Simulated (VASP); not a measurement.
# NbCd3 in VASP: a series of runs

The runs below take NbCd3 through relaxation of cell and atoms, single point, with PBE, PBEsol.

Everything below comes from runs of VASP 6.6.1. Logs are shortened: lines on timing, memory, paths and dates and some standing lists are left out, and cuts for length are marked.

**1. The cell of the first run**

The structure is cubic, space group Pm-3m (No. 221). Conventional cell: a = 4.351 Å, b = 4.351 Å, c = 4.351 Å, α = 90.00°, β = 90.00°, γ = 90.00°. Within 4.0 Å of Cd (site symmetry 4/mmm) lie 8 Cd at 3.08 Å and 4 Nb at 3.08 Å. Nb (site symmetry m-3m) has 12 Cd at 3.08 Å within 4.0 Å.

**2. Relaxation of cell and atoms, PBE (20.59 Å³/atom)**

Input file POSCAR:

```
NbCd3
1.0
    4.3510606866      0.0000000000      0.0000000000
    0.0000000000      4.3510606866      0.0000000000
    0.0000000000      0.0000000000      4.3510606866
Cd Nb
3 1
Direct
    0.5000000000      0.5000000000      0.0000000000
    0.5000000000      0.0000000000      0.5000000000
    0.0000000000      0.5000000000      0.5000000000
    0.0000000000      0.0000000000      0.0000000000
```

Input file INCAR.step1:

```
ALGO = Normal
EDIFF = 1E-7
EDIFFG = -0.002
ENCUT = 780
GGA = PE
GGA_COMPAT = False
IBRION = 2
ISIF = 3
ISMEAR = 1
KPAR = 8
LASPH = True
LCHARG = False
LREAL = False
LWAVE = False
NELM = 120
NELMIN = 4
NSW = 80
POTIM = 0.5
PREC = Accurate
SIGMA = 0.05
```

Input file INCAR.step4:

```
ALGO = Normal
EDIFF = 1E-7
ENCUT = 780
GGA = PE
GGA_COMPAT = False
ISIF = 2
ISMEAR = 1
KPAR = 8
LASPH = True
LCHARG = False
LREAL = False
LWAVE = False
NELM = 120
PREC = Accurate
SIGMA = 0.05
```

Input file KPOINTS:

```
Automatic mesh
0
Gamma
  9 9 9
  0 0 0
```

Potentials or basis: VASP PAW PBE potentials, release 64 (Cd, Nb_sv).

The run is started by

```sh
cat potpaw_PBE.64/Cd/POTCAR potpaw_PBE.64/Nb_sv/POTCAR > POTCAR
cp INCAR.step1 INCAR
cp POSCAR.step1 POSCAR
mpirun -np 8 vasp_std > vasp.out
cp CONTCAR POSCAR
mpirun -np 8 vasp_std > vasp.out
cp CONTCAR POSCAR
mpirun -np 8 vasp_std > vasp.out
cp CONTCAR POSCAR
cp INCAR.step4 INCAR
mpirun -np 8 vasp_std > vasp.out
```

OUTCAR:

```text
EDIFF = 1E-7
   ENCUT = 780
   GGA = PE
   ISIF = 2
   ISMEAR = 1
   LASPH = True
   LREAL = False
   NELM = 120
   PREC = Accurate

 ion  position               nearest neighbor table
   1  0.500  0.500  0.000-   2 3.05   3 3.05   4 3.05   2 3.05   3 3.05   2 3.05   4 3.05   2 3.05
                             3 3.05   4 3.05   3 3.05   4 3.05
   2  0.500  0.000  0.500-   1 3.05   3 3.05   4 3.05   1 3.05   4 3.05   1 3.05   3 3.05   1 3.05
                             3 3.05   4 3.05   4 3.05   3 3.05
   3  0.000  0.500  0.500-   1 3.05   2 3.05   4 3.05   1 3.05   4 3.05   2 3.05   4 3.05   4 3.05
                             1 3.05   2 3.05   1 3.05   2 3.05
   4  0.000  0.000  0.000-   1 3.05   2 3.05   3 3.05   2 3.05   3 3.05   1 3.05   3 3.05   3 3.05
                             1 3.05   2 3.05   2 3.05   1 3.05

  LATTYP: Found a simple cubic cell.
 ALAT       =     4.3123279081

  Lattice vectors:

 A1 = (   4.3123279081,   0.0000000000,   0.0000000000)
 A2 = (   0.0000000000,   4.3123279081,   0.0000000000)
 A3 = (   0.0000000000,   0.0000000000,   4.3123279081)

Analysis of symmetry for initial positions (statically):
=====================================================================
 Subroutine PRICEL returns:
 Original cell was already a primitive cell.

 Routine SETGRP: Setting up the symmetry group for a
 simple cubic supercell.

 Subroutine GETGRP returns: Found 48 space group operations
 (whereof 48 operations were pure point group operations)
 out of a pool of 48 trial point group operations.

The static configuration has the point symmetry O_h .

Analysis of symmetry for dynamics (positions and initial velocities):
=====================================================================
 Subroutine PRICEL returns:
 Original cell was already a primitive cell.

 Routine SETGRP: Setting up the symmetry group for a
 simple cubic supercell.

 Subroutine GETGRP returns: Found 48 space group operations
 (whereof 48 operations were pure point group operations)
 out of a pool of 48 trial point group operations.

The dynamic configuration has the point symmetry O_h .

 Subroutine INISYM returns: Found 48 space group operations
 (whereof 48 operations are pure point group operations),
 and found     1 'primitive' translations

----------------------------------------------------------------------------------------

                                     Primitive cell

  volume of cell :      80.1928

  direct lattice vectors                    reciprocal lattice vectors
     4.312327908  0.000000000  0.000000000     0.231893312  0.000000000  0.000000000
     0.000000000  4.312327908  0.000000000     0.000000000  0.231893312  0.000000000
     0.000000000  0.000000000  4.312327908     0.000000000  0.000000000  0.231893312

  length of vectors
     4.312327908  4.312327908  4.312327908     0.231893312  0.231893312  0.231893312

  position of ions in fractional coordinates (direct lattice)
     0.500000000  0.500000000  0.000000000
     0.500000000  0.000000000  0.500000000
     0.000000000  0.500000000  0.500000000
     0.000000000  0.000000000  0.000000000

  ion indices of the primitive-cell ions
   primitive index   ion index
                 1           1
                 2           2
                 3           3
                 4           4

----------------------------------------------------------------------------------------

 KPOINTS: Automatic mesh

Automatic generation of k-mesh.
 Grid dimensions read from file:
 generate k-points for:    9    9    9

 Generating k-lattice:

  Cartesian coordinates                     Fractional coordinates (reciprocal lattice)
     0.025765924  0.000000000  0.000000000     0.111111111  0.000000000  0.000000000
     0.000000000  0.025765924  0.000000000     0.000000000  0.111111111  0.000000000
     0.000000000  0.000000000  0.025765924     0.000000000  0.000000000  0.111111111

  Length of vectors
     0.025765924  0.025765924  0.025765924

  Shift w.r.t. Gamma in fractional coordinates (k-lattice)
     0.000000000  0.000000000  0.000000000

 Subroutine IBZKPT returns following result:
 ===========================================

 Found     35 irreducible k-points:

 Following reciprocal coordinates:
            Coordinates               Weight
  0.000000  0.000000  0.000000      1.000000
  0.111111  0.000000  0.000000      6.000000
  0.222222  0.000000  0.000000      6.000000
  0.333333  0.000000  0.000000      6.000000
  0.444444  0.000000  0.000000      6.000000
  0.111111  0.111111  0.000000     12.000000
[... 16 lines left out ...]
  0.333333  0.333333  0.111111     24.000000
  0.444444  0.333333  0.111111     48.000000
 [... further k-points ...]
   k-points           NKPTS =     35   k-points in BZ     NKDIM =     35   number of bands    NBANDS=     29
   number of dos      NEDOS =    301   number of ions     NIONS =      4
   total plane-waves  NPLWV =  64000
   dimension x,y,z NGX =    40 NGY =   40 NGZ =   40
   dimension x,y,z NGXF=    80 NGYF=   80 NGZF=   80
   ions per type =               3   1
   NGX,Y,Z   is equivalent  to a cutoff of  15.42, 15.42, 15.42 a.u.
   NGXF,Y,Z  is equivalent  to a cutoff of  30.84, 30.84, 30.84 a.u.
 SYSTEM =  unknown system
   PREC   = accura    normal or accurate (medium, high low for compatibility)
   ISTART =      0    job   : 0-new  1-cont  2-samecut
   ICHARG =      2    charge: 1-file 2-atom 10-const
   ISPIN  =      1    spin polarized calculation?
   LNONCOLLINEAR =      F non collinear calculations
   LSORBIT =      F    spin-orbit coupling
   LASPH  =      T    aspherical Exc in radial PAW
   ENCUT  =  780.0 eV  57.33 Ry    7.57 a.u.   9.82  9.82  9.82*2*pi/ulx,y,z
   NELM   =    120;   NELMIN=  2; NELMDL=  0     # of ELM steps
   EDIFF  = 0.1E-06   stopping-criterion for ELM
   LREAL  =      F    real-space projection
   EDIFFG = 0.1E-05   stopping-criterion for IOM
   NSW    =      0    number of steps for IOM
   IBRION =     -1    ionic relax: 0-MD 1-quasi-New 2-CG
   NFREE  =      0    steps in history (QN), initial steepest desc. (CG)
   ISIF   =      2    stress and relaxation
   ISYM   =      2    0-nonsym 1-usesym 2-fastsym
   POTIM  = 0.5000    time-step for ionic-motion
   TEBEG  =    0.0;   TEEND  =   0.0 temperature during run

   SCALEE = 1.0000    scale energy and forces
   PSTRESS=    0.0 pullay stress
   NELECT =      49.0000    total number of electrons
   NUPDOWN=      -1.0000    fix difference up-down
   EMIN   =  10.00;   EMAX   =-10.00  energy-range for DOS
   EFERMI =   0.00;   METHOD = LEGACY
   ISMEAR =     1;   SIGMA  =   0.05  broadening in eV -4-tet -1-fermi 0-gaus
   EFERMI_NEDOS =   21; number of points for ismear=-14 and -15
   IALGO  =     38    algorithm
   IMIX   =      4    mixing-type and parameters
     AMIX     =   0.40;   BMIX     =  1.00
     AMIX_MAG =   1.60;   BMIX_MAG =  1.00
  volume/ion in A,a.u.               =      20.05       135.29
  Fermi-wavevector in a.u.,A,eV,Ry     =   1.389190  2.625189 26.257200  1.929850
  Thomas-Fermi vector in A             =   2.513245
   LORBIT       =      0    0 simple, 1 ext, 2 COOP (PROOUT), +10 PAW based schemes
   GGA     = PE    functional components
   LHFCALC =     F    Hartree Fock is set to
   AEXX    =    0.0000 exact exchange contribution
   IVDW    =     0    specifies the selected vdW correction
   LEPSILON=     F    determine dielectric tensor
   LRPA    =     F    only Hartree local field effects (RPA)

   CSHIFT  =0.1000    complex shift for real part using Kramers Kronig

   OMEGAMAX=  -1.0    maximum frequency
 non-spin polarized calculation
 Methfessel and Paxton  Order N= 1 SIGMA  =   0.05
  energy-cutoff  :      780.00
  volume of cell :       80.19
 maximum number of plane-waves:      3989
 NGX is ok and might be reduce to    40
   NGX = 19   NGY = 19   NGZ = 19

 number of electron      48.9999992 magnetization

 Free energy of the ion-electron system (eV)
  ---------------------------------------------------
  ext. energy  EPLUGINS =         0.00000000
  ---------------------------------------------------
  free energy    TOTEN  =       -11.87881828 eV

  energy without entropy =      -11.87931400  energy(sigma->0) =      -11.87898352

 E-fermi :   4.6773     XC(G=0): -11.5837

 val. band max:        4.6129644429   @ k =   0.4444   0.3333   0.0000
 cond. band min:       4.6822194692   @ k =   0.3333   0.3333   0.0000
 fundamental gap:      0.0692550263
 Fermi energy:         4.6773445861

 k-point     1 :       0.0000    0.0000    0.0000
  band No.  band energies     occupation
      1     -50.3580      2.00000
      2     -26.4027      2.00000
      3     -26.4027      2.00000
      4     -26.4027      2.00000
      5      -4.7559      2.00000
      6      -4.5686      2.00000
[... 21 lines left out ...]
     28       5.7858      0.00000
     29       9.7966      0.00000

 k-point     2 :       0.1111    0.0000    0.0000
  band No.  band energies     occupation
      1     -50.3579      2.00000
      2     -26.4046      2.00000
      3     -26.4028      2.00000
      4     -26.4028      2.00000
      5      -4.7173      2.00000
      6      -4.5539      2.00000
[... 21 lines left out ...]
     28       6.1067      0.00000
     29       9.5777      0.00000

 k-point     3 :       0.2222    0.0000    0.0000
  band No.  band energies     occupation
      1     -50.3578      2.00000
      2     -26.4094      2.00000
      3     -26.4029      2.00000
      4     -26.4029      2.00000
      5      -4.6106      2.00000
      6      -4.5140      2.00000
[... 21 lines left out ...]
     28       6.7639      0.00000
     29       8.7690      0.00000

 k-point     4 :       0.3333    0.0000    0.0000
  band No.  band energies     occupation
      1     -50.3576      2.00000
      2     -26.4149      2.00000
      3     -26.4031      2.00000
      4     -26.4031      2.00000
      5      -4.4654      2.00000
      6      -4.4629      2.00000
[... 21 lines left out ...]
     28       7.5886      0.00000
     29       8.0654      0.00000

 k-point     5 :       0.4444    0.0000    0.0000
  band No.  band energies     occupation
      1     -50.3575      2.00000
      2     -26.4184      2.00000
      3     -26.4032      2.00000
      4     -26.4032      2.00000
      5      -4.4249      2.00000
      6      -4.3467      2.00000
[... 21 lines left out ...]
     28       8.4554      0.00000
     29       8.4554      0.00000
[... 510 lines left out ...]
     28       7.7347      0.00000
     29       8.2077      0.00000

 k-point    22 :       0.4444    0.2222    0.1111
  band No.  band energies     occupation
      1     -50.3573      2.00000
      2     -26.4171      2.00000
      3     -26.4086      2.00000
      4     -26.4047      2.00000
      5      -4.3549      2.00000
      6      -4.2203      2.00000
[... 21 lines left out ...]
     28       7.4654      0.00000
     29       8.1641      0.00000

 k-point    23 :       0.3333    0.3333    0.1111
  band No.  band energies     occupation
      1     -50.3573      2.00000
      2     -26.4139      2.00000
      3     -26.4127      2.00000
      4     -26.4048      2.00000
      5      -4.3685      2.00000
      6      -4.2329      2.00000
[... 21 lines left out ...]
     28       7.3085      0.00000
     29       8.2968      0.00000

 k-point    24 :       0.4444    0.3333    0.1111
  band No.  band energies     occupation
      1     -50.3572      2.00000
      2     -26.4162      2.00000
      3     -26.4129      2.00000
      4     -26.4048      2.00000
      5      -4.2919      2.00000
      6      -4.1802      2.00000
[... 21 lines left out ...]
     28       6.7841      0.00000
     29       8.6453      0.00000

 [... further k-points ...]
[... 5 lines left out ...]
  --------------------------------------------------------------------------------------
  -------------------------------------------------------------------------------------
  Total        0.0017196      0.0017196      0.0017196     -0.0000000      0.0000000      0.0000000
  in kB        0.0343554      0.0343554      0.0343554     -0.0000000      0.0000000      0.0000000
  external PRESSURE =       0.0343554 kB  Pullay stress =       0.0000000 kB

 VOLUME and BASIS-vectors are now :
 -----------------------------------------------------------------------------
  energy-cutoff  :      780.00
  volume of cell :       80.19
      direct lattice vectors                 reciprocal lattice vectors
     4.312327908  0.000000000  0.000000000     0.231893312  0.000000000  0.000000000
     0.000000000  4.312327908  0.000000000     0.000000000  0.231893312  0.000000000
     0.000000000  0.000000000  4.312327908     0.000000000  0.000000000  0.231893312

 POSITION                                       TOTAL-FORCE (eV/Angst)
 -----------------------------------------------------------------------------------
      2.15616      2.15616      0.00000         0.000000      0.000000      0.000000
      2.15616      0.00000      2.15616         0.000000      0.000000      0.000000
      0.00000      2.15616      2.15616         0.000000      0.000000      0.000000
      0.00000      0.00000      0.00000         0.000000      0.000000      0.000000
 -----------------------------------------------------------------------------------
    total drift:                               -0.000000     -0.000000     -0.000000

  FREE ENERGIE OF THE ION-ELECTRON SYSTEM (eV)
  ---------------------------------------------------
  free  energy   TOTEN  =       -11.8788182850 eV

  energy  without entropy=      -11.8793139986  energy(sigma->0) =      -11.87898352
```

It took 1.9 min on 8 MPI ranks of AMD EPYC 7R43 (Zen 3), shared host; peak memory 0.34 GiB.

Results:

```yaml
Free_energy: -11.8788 eV
Relaxed_volume: 20.05 Å³/atom
Relaxed_cell: a = 4.312 Å, b = 4.312 Å, c = 4.312 Å, α = 90.00°, β = 90.00°, γ = 90.00°
Space_group_after_relaxing_to_0.1_Å: Pm-3m (No. 221)
Energy_gained_by_relaxing: 4.1 meV/atom
Ionic_steps: 5
Pressure_after_relaxing: 0.0 GPa
Band_gap_on_the_k_mesh: zero (an odd number of electrons rules out a gap without spin polarisation)
```

The path:
```
step  energy change (eV)  largest force (eV/Å)  pressure (GPa)  volume (Å³)
   1              0.0000                0.0000           -2.36        82.37
   2             -0.0093                0.0000            1.71        78.81
   3             -0.0165                0.0000            0.00        80.19
   4             -0.0164                0.0000            0.00        80.19
   5             -0.0164                0.0000            0.00        80.19
```

Final structure:
```
CELL_PARAMETERS angstrom
4.31233 0.00000 0.00000
0.00000 4.31233 0.00000
0.00000 0.00000 4.31233
ATOMIC_POSITIONS crystal
Cd 0.50000 0.50000 0.00000
Cd 0.50000 0.00000 0.50000
Cd 0.00000 0.50000 0.50000
Nb 0.00000 0.00000 0.00000
```

Levels at points of the mesh, in eV from the Fermi level:
```tsv
k point	band 20	band 21	band 22	band 23	band 24	band 25	band 26	band 27	band 28	band 29
(0.00, 0.00, 0.00)	-7.59	-0.97	-0.97	0.25	0.25	0.25	1.11	1.11	1.11	5.12
```

**3. Single point, PBEsol (17.97 Å³/atom)**

This run uses another cell than the first one, of 17.97 Å³/atom.

Input file INCAR:

```
  PREC = Accurate
  ENCUT = 520
  EDIFF = 1E-7
  ISMEAR = -1
  SIGMA = 0.05
  LREAL = False
  LASPH = True
  NELM = 80
  ALGO = Fast
  ISIF = 2
  LWAVE = False
  LCHARG = False
  GGA = PS
  NBANDS = 32
```

Input file KPOINTS:

```
regular mesh
0
Gamma
  6 6 6
```

Input file POSCAR:

```
NbCd3
1.0
    4.1580335573      0.0000000000      0.0000000000
    0.0000000000      4.1580335573      0.0000000000
    0.0000000000      0.0000000000      4.1580335573
Cd Nb
3 1
Direct
    0.5000000000      0.5000000000      0.0000000000
    0.5000000000      0.0000000000      0.5000000000
    0.0000000000      0.5000000000      0.5000000000
    0.0000000000      0.0000000000      0.0000000000
```

Potentials or basis: VASP PAW PBE potentials, release 64 (Cd, Nb_sv).

The run is started by

```sh
cat potpaw_PBE.64/Cd/POTCAR potpaw_PBE.64/Nb_sv/POTCAR > POTCAR
mpirun -np 1 vasp_std > vasp.out
```

Run time: 1.7 min. Hardware: 1 thread of Intel Xeon 8259CL, shared host; peak memory 0.2 GiB.

Results (log left out):

```
Free energy            : -14.0241 eV
Pressure               : 7.4 GPa
Band gap on the k mesh : zero (an odd number of electrons rules out a gap without spin polarisation)
```

Levels at points of the mesh, in eV from the Fermi level:
```tsv
k point	band 20	band 21	band 22	band 23	band 24	band 25	band 26	band 27	band 28	band 29
(0.00, 0.00, 0.00)	-7.53	-0.94	-0.94	0.14	0.14	0.14	1.36	1.36	1.36	5.79
(0.50, 0.00, 0.00)	-6.39	-6.15	-0.99	-0.99	-0.88	1.07	1.27	3.46	4.40	4.40
(0.50, 0.50, 0.00)	-5.50	-3.36	-3.23	-3.23	-0.37	-0.37	1.17	1.95	2.27	5.79
(0.50, 0.50, 0.50)	-2.60	-2.44	-2.44	-2.44	-1.30	-1.30	-1.30	1.60	1.60	4.04
```

Caveat: the cell stands under pressure; the PAW data sets were made with another functional, which shifts forces and pressure a little.

(Part 1 of 2 ends here.)
